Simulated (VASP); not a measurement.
Wanted: the native input for a VASP 6.6.1 run.

```yaml
Task: single point
Functional: PBE
Potentials_or_basis: VASP PAW PBE potentials, release 64 (C)
Cutoff: 600 eV
k_mesh: 9 × 9 × 9
Occupations: gaussian, width 0.02 eV
Spin: no spin polarisation
Dipole_correction: no
Further_INCAR_settings: ALGO = Normal; EDIFF = 1e-06; NBANDS = 11
```

The structure of C lies in POSCAR:

```
C
1.0
   -0.0125883773      1.7910726495      1.7910726495
    1.7910726495     -0.0125883773      1.7910726495
    1.7910726495      1.7910726495     -0.0125883773
C
2
Direct
   -0.0000589625     -0.0000589625     -0.0000589625
    0.2500589625      0.2500589625      0.2500589625
```

This cell differs from its parent crystal: strained cell.

The input as run:

INCAR

```
ALGO = Normal
EDIFF = 1E-6
ENCUT = 600
GGA = PE
GGA_COMPAT = F
ISIF = 2
ISMEAR = 0
LASPH = T
LCHARG = F
LREAL = F
LWAVE = F
NBANDS = 11
NELM = 120
PREC = Accurate
SIGMA = 0.02
```

KPOINTS

```
k-points
0
Gamma
  9 9 9
```

Potentials or basis: VASP PAW PBE potentials, release 64 (C).

Run with:

```bash
$ cat potpaw_PBE.64/C/POTCAR > POTCAR
$ mpirun -np 1 vasp_std > vasp.out
```

Results of the run:

| Quantity | Value |
| --- | --- |
| Pressure | -8.1 GPa |
| Largest force | 0.003 eV/Å |
| Band gap on the k mesh | 4.09 eV (least direct gap 5.42 eV) |

Caveat: the cell differs from its parent crystal (strained cell); the cell stands under tension.

Run time: 8.1 s on 1 thread of Intel(R) Xeon(R) Processor (Emerald Rapids) (shared host), peak memory 0.12 GiB.
